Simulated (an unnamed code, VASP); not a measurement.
**PbW in VASP and in the unnamed code**

```xyz
2
Lattice="0.0000 2.8345 2.8345 2.8345 0.0000 2.8345 2.8345 2.8345 0.0000" Properties=species:S:1:pos:R:3 pbc="T T T"
Pb    0.0000    0.0000    0.0000
W     2.8345    2.8345    2.8345
```

Alike in both runs: functional PBE; k mesh 6 × 6 × 6; occupations gaussian, width 0.1 eV; no spin polarisation.

The unnamed code relaxed the structure, and its values are those at the end. VASP's run is a single point on that final structure, the one shown.

|  | VASP | unnamed code |
| --- | --- | --- |
| version | VASP 6.6.1 | unnamed code |
| potentials or method | VASP PAW PBE potentials, release 64 (Pb_d, W_sv) | scalar-relativistic, plane waves, PAW |
| plane-wave cutoff (eV) | 520 | 420 |
| valence electrons in the cell | 28 | 28 |

|  | VASP | unnamed code | unnamed code less VASP |
| --- | --- | --- | --- |
| gap on the k mesh at the Fermi level (eV) | none | none | - |
| pressure (GPa) | 0.1 | 0.1 | -0.05 |

A gap of «none» marks a metal or a gap that the smearing closes. With one functional, cell and mesh, what is left measures potentials, basis and numerics.

Neither program's run includes spin-orbit coupling.

Cost of the runs:

|  | VASP | unnamed code |
| --- | --- | --- |
| wall time | not given | 3.1 s |
| run on | 1 core | 1 thread |
| processor | Intel Xeon Platinum 8259CL (Skylake/Cascade Lake) | Intel Xeon 6975P-C (Granite Rapids) |
| launch command | `mpirun -np 1 vasp_std > vasp.out` | `dft run input.yaml --threads 1 --pin off --max-ram 2560MiB --backend cpu --events-out ev --progress --plain --runs-dir out` |

Each run was timed once on a shared host, so it is rough. The unnamed code's time covers its whole relaxation, of 5 steps. The unnamed code was a development build. These times show the scale of the cost.
